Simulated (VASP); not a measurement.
# MnO2: single point with PBE

The system is MnO2.

```
Mn O
1.0
     1.42843    0.82471    4.58393
    -1.42843    0.82471    4.58393
     0.00000   -1.64941    4.58393
Mn O
1 2
Direct
  0.00000 0.00000 0.00000
  0.26436 0.26436 0.26436
  0.73564 0.73564 0.73564
```

```yaml
Program: VASP 6.6.1
Task: single point
Functional: PBE
Potentials_or_basis: VASP PAW PBE potentials, release 64 (Mn_sv, O)
Cutoff: 700 eV
k_mesh: 6 × 6 × 6
Occupations: methfessel-paxton, width 0.272114 eV
Spin: collinear spin, ferromagnetic start
Starting_moments: "[4.0, 0.0, 0.0] μB"
Dipole_correction: no
Further_INCAR_settings: ALGO = Normal; EDIFF = 1e-06; NBANDS = 24
```

```json
{
 "Pressure": "4.6 GPa",
 "Largest force": "0.194 eV/Å",
 "Band gap on the k mesh": "0.89 eV (least direct gap 0.93 eV)",
 "Net moment": "3.00 μB per cell",
 "Site moments": "Mn +2.73; O +0.04 μB",
 "Valence electrons inside the program's atomic spheres": "Mn 12.78; O 5.00"
}
```

Forces on the atoms (eV/Å):
```
Mn   0.000  0.000  0.000
O    0.000  0.000 -0.194
O    0.000  0.000  0.194
```

Stress tensor (GPa, compression positive):
```
4.97 0.00 0.00
0.00 4.97 0.00
0.00 0.00 3.98
```

Levels at points of the mesh, in eV from the valence-band top:
Spin up:
| k point | band 12 | band 13 | band 14 | band 15 | band 16 | band 17 | band 18 | band 19 |
| --- | --- | --- | --- | --- | --- | --- | --- | --- |
| (0.00, 0.00, 0.00) | -1.38 | -1.38 | -1.12 | -0.29 | 2.97 | 2.97 | 7.21 | 10.39 |
| (0.50, 0.00, 0.00) | -2.24 | -1.82 | -1.72 | -0.93 | 2.12 | 2.78 | 12.12 | 13.44 |
| (0.50, 0.50, 0.00) | -1.93 | -1.82 | -1.78 | -1.07 | 2.34 | 2.87 | 11.15 | 12.44 |
| (0.50, 0.50, 0.50) | -2.36 | -1.43 | -1.43 | -0.04 | 3.00 | 3.00 | 9.35 | 9.51 |
Spin down:
| k point | band 10 | band 11 | band 12 | band 13 | band 14 | band 15 |
| --- | --- | --- | --- | --- | --- | --- |
| (0.00, 0.00, 0.00) | -1.32 | -1.32 | -0.94 | 0.89 | 0.89 | 2.55 |
| (0.50, 0.00, 0.00) | -3.35 | -2.71 | -2.03 | 1.28 | 1.66 | 1.97 |
| (0.50, 0.50, 0.00) | -2.81 | -2.76 | -1.75 | 1.08 | 1.66 | 1.96 |
| (0.50, 0.50, 0.50) | -2.31 | -1.37 | -1.37 | 0.89 | 0.89 | 2.58 |

Wall time 3.2 min on 1 thread of AMD EPYC 7R13 Processor (Zen 3), on a shared host, peak memory 0.29 GiB.

Caveat: the k points lie up to 0.43 Å⁻¹ apart; a cell with one magnetic atom can't hold antiferromagnetic order, which such compounds often take. A k mesh can miss the band edges.
